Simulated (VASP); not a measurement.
# K (Fd-3m) in VASP: a series of runs, part 2 of 2

VASP 6.6.1. The steps go on from the part before.

### 3 Single point, LDA (79.99 Å³/atom)

This run uses another cell than the first one, of 79.99 Å³/atom.

File INCAR:

```
  PREC = Accurate
  ENCUT = 500
  EDIFF = 1E-6
  ISMEAR = -1
  SIGMA = 0.08
  LREAL = F
  LASPH = T
  NELM = 120
  ALGO = Normal
  ISIF = 2
  LWAVE = F
  LCHARG = T
  GGA = CA
  LELF = T
  LVHAR = T
  NBANDS = 16
  GGA_COMPAT = F
```

File KPOINTS:

```
regular mesh
0
Gamma
  9 9 9
```

File POSCAR:

```
K
1.0
    0.0000000000      4.3086779393      4.3086779393
    4.3086779393      0.0000000000      4.3086779393
    4.3086779393      4.3086779393      0.0000000000
K
2
Direct
   -0.1250000000     -0.1250000000     -0.1250000000
    0.1250000000      0.1250000000      0.1250000000
```

Potentials or basis: VASP PAW LDA potentials, release 64 (K_sv).

Command:

```
$ cat potpaw_LDA.64/K_sv/POTCAR > POTCAR
$ mpirun -np 1 vasp_std > vasp.out
```

OUTCAR:

```text
PREC = Accurate
   ENCUT = 500
   EDIFF = 1E-6
   ISMEAR = -1
   LREAL = F
   LASPH = T
   NELM = 120
   ISIF = 2
   GGA = CA

 ion  position               nearest neighbor table
   1  0.875  0.875  0.875-   2 3.73   2 3.73   2 3.73   2 3.73
   2  0.125  0.125  0.125-   1 3.73   1 3.73   1 3.73   1 3.73

  LATTYP: Found a face centered cubic cell.
 ALAT       =     8.6173558786

  Lattice vectors:

 A1 = (   0.0000000000,   4.3086779393,   4.3086779393)
 A2 = (   4.3086779393,   0.0000000000,   4.3086779393)
 A3 = (   4.3086779393,   4.3086779393,   0.0000000000)

Analysis of symmetry for initial positions (statically):
=====================================================================
 Subroutine PRICEL returns:
 Original cell was already a primitive cell.

 Routine SETGRP: Setting up the symmetry group for a
 face centered cubic supercell.

 Subroutine GETGRP returns: Found 48 space group operations
 (whereof 12 operations were pure point group operations)
 out of a pool of 48 trial point group operations.

The static configuration has the point symmetry D_3d.
[... 160 lines left out ...]

  energy without entropy =       -1.65275307  energy(sigma->0) =       -1.66827893

 E-fermi :  -0.3888     XC(G=0):  -5.5842

 val. band max:       -0.4014780675   @ k =   0.4444   0.0000   0.0000
 cond. band min:      -0.3602051601   @ k =  -0.4444   0.2222   0.0000
 fundamental gap:      0.0412729074
 Fermi energy:        -0.3887560971

 k-point     1 :       0.0000    0.0000    0.0000
  band No.  band energies     occupation
      1     -32.6912      2.00000
      2     -32.6398      2.00000
      3     -16.4665      2.00000
      4     -16.4665      2.00000
      5     -16.4665      2.00000
      6     -16.3094      2.00000
[... 433 lines left out ...]
      3     -16.5022      2.00000
      4     -16.5022      2.00000
      5     -16.4046      2.00000
      6     -16.3776      2.00000
[... 8 lines left out ...]
     15       3.1083      0.00000
     16       3.1084      0.00000

 [... further k-points ...]

------------------------ aborting loop because EDIFF is reached ----------------------------------------

  FORCE on cell =-STRESS in cart. coord.  units (eV):
  Direction    XX          YY          ZZ          XY          YZ          ZX
  --------------------------------------------------------------------------------------
  -------------------------------------------------------------------------------------
  Total        0.3619677      0.3619677      0.3619677      0.0000000      0.0000000      0.0000000
  in kB        3.6250861      3.6250861      3.6250861      0.0000000      0.0000000      0.0000000
  external PRESSURE =       3.6250861 kB  Pullay stress =       0.0000000 kB

 VOLUME and BASIS-vectors are now :
 -----------------------------------------------------------------------------
  energy-cutoff  :      500.00
  volume of cell :      159.98
      direct lattice vectors                 reciprocal lattice vectors
     0.000000000  4.308677939  4.308677939    -0.116044877  0.116044877  0.116044877
     4.308677939  0.000000000  4.308677939     0.116044877 -0.116044877  0.116044877
     4.308677939  4.308677939  0.000000000     0.116044877  0.116044877 -0.116044877

 POSITION                                       TOTAL-FORCE (eV/Angst)
 -----------------------------------------------------------------------------------
      7.54019      7.54019      7.54019         0.000000      0.000000      0.000000
      1.07717      1.07717      1.07717        -0.000000     -0.000000     -0.000000
 -----------------------------------------------------------------------------------
    total drift:                                0.000000      0.000000      0.000000

  FREE ENERGIE OF THE ION-ELECTRON SYSTEM (eV)
  ---------------------------------------------------
  free  energy   TOTEN  =        -1.6838047915 eV

  energy  without entropy=       -1.6527530715  energy(sigma->0) =       -1.66827893
```

OSZICAR:

```text
N       E                     dE             d eps       ncg     rms          rms(c)
DAV:   1     0.115535382146E+03    0.11554E+03   -0.73813E+03  1136   0.850E+02
DAV:   2     0.732894018807E+01   -0.10821E+03   -0.10577E+03  1408   0.278E+02
DAV:   3    -0.124629143470E+01   -0.85752E+01   -0.85307E+01  2048   0.520E+01
DAV:   4    -0.168573706289E+01   -0.43945E+00   -0.43923E+00  1640   0.904E+00
DAV:   5    -0.169265081752E+01   -0.69138E-02   -0.69135E-02  1792   0.994E-01    0.261E+00
DAV:   6    -0.168663875030E+01    0.60121E-02   -0.60403E-03  1664   0.567E-01    0.172E+00
DAV:   7    -0.168396851260E+01    0.26702E-02   -0.13736E-02  2008   0.607E-01    0.159E-01
DAV:   8    -0.168381617862E+01    0.15233E-03   -0.18510E-03  1544   0.357E-01    0.543E-02
DAV:   9    -0.168380747198E+01    0.87066E-05   -0.13018E-04  1880   0.843E-02    0.238E-02
DAV:  10    -0.168380457449E+01    0.28975E-05   -0.10293E-05  1640   0.224E-02    0.113E-02
DAV:  11    -0.168380479153E+01   -0.21704E-06   -0.99238E-07  1320   0.627E-03
   1 F= -.16838048E+01 E0= -.16682789E+01  d E =-.310517E-01
```

Wall time 46 s (1 thread of Intel Xeon 8481C, shared host); peak memory 0.27 GiB.

Results:

```yaml
Free_energy: -1.6838 eV
Pressure: 0.4 GPa
Band_gap_on_the_k_mesh: zero (bands 9 and 10 overlap by 0.33 eV)
```

Levels at points of the mesh, in eV from the Fermi level:
| k point | band 7 | band 8 | band 9 | band 10 | band 11 | band 12 |
| --- | --- | --- | --- | --- | --- | --- |
| (0.00, 0.00, 0.00) | -15.92 | -15.92 | -2.10 | 2.53 | 2.53 | 2.53 |

The gap in the log of VASP goes by the Fermi energy; the results here count the filled bands.